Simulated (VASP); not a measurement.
## Mg: relaxation of cell and atoms with PBE

The system is Mg.

```
Mg
1.0
     3.13147    0.00000    0.00000
    -1.56574    2.71194    0.00000
     0.00000    0.00000   10.13806
Mg
2
Direct
  0.33333 0.66667 0.86739
  0.66667 0.33333 0.13261
```

This cell differs from its parent crystal: atoms taken out.

```json
{
 "Program": "VASP 6.6.1",
 "Task": "relaxation of cell and atoms",
 "Functional": "PBE",
 "Potentials or basis": "VASP PAW PBE potentials, release 64 (Mg)",
 "Cutoff": "600 eV",
 "k mesh": "6 × 6 × 2",
 "Occupations": "gaussian, width 0.1 eV",
 "Spin": "no spin polarisation",
 "Dipole correction": "no",
 "Further INCAR settings": "ALGO = Normal; EDIFF = 1e-07; IBRION = 2; EDIFFG = -0.0325; NSW = 90; ISIF = 3"
}
```

* Relaxed cell: a = 3.062 Å, b = 3.062 Å, c = 10.618 Å, α = 90.00°, β = 90.00°, γ = 120.00°
* Space group after relaxing (to 0.1 Å): P-3m1 (No. 164)
* Energy gained by relaxing: 24.9 meV/atom
* Ionic steps: 5
* Pressure after relaxing: -0.1 GPa
* Largest force after relaxing: 0.005 eV/Å
* Band gap on the k mesh: zero (bands 2 and 3 overlap by 1.73 eV)

Forces in eV/Å, atoms in the order of the input:
```
Mg   0.000  0.000 -0.005
Mg   0.000  0.000  0.005
```

Stress tensor (GPa, compression positive):
```
-0.09  0.00  0.00
 0.00 -0.09  0.00
 0.00  0.00  0.02
```

Step by step:
```
step  energy change (eV)  largest force (eV/Å)  pressure (GPa)  volume (Å³)
   1              0.0000                0.2953           -0.57        86.10
   2             -0.0395                0.1695            0.12        84.16
   3             -0.0437                0.1173            0.47        83.35
   4             -0.0484                0.0578            0.20        84.79
   5             -0.0498                0.0049           -0.05        86.21
```

Final structure:
```
CELL_PARAMETERS angstrom
3.06194 0.00000 0.00000
-1.53097 2.65172 0.00000
0.00000 0.00000 10.61790
ATOMIC_POSITIONS crystal
Mg 0.33333 0.66667 0.86402
Mg 0.66667 0.33333 0.13598
```

Levels at points of the mesh, in eV from the Fermi level:
```csv
k point,band 1,band 2,band 3,band 4,band 5,band 6
"(0.00, 0.00, 0.00)",-5.98,-3.97,-0.88,2.49,3.52,8.73
"(0.50, 0.00, 0.00)",-0.94,-0.72,1.07,1.55,4.13,4.24
"(0.00, 0.00, 0.50)",-5.98,-3.98,-0.78,1.81,5.52,5.60
"(0.50, 0.00, 0.50)",-0.94,-0.72,1.07,1.54,4.22,4.32
```

It took 72 s on 1 thread of Intel Xeon 8259CL (shared host), peak memory 0.2 GiB.

Caveat: the k points lie up to 0.39 Å⁻¹ apart in the final cell, too coarse for converged energies and pressures of a metal; the cell differs from its parent crystal (atoms taken out); the relaxation moved the vacuum too, so the length across it says nothing of the material.
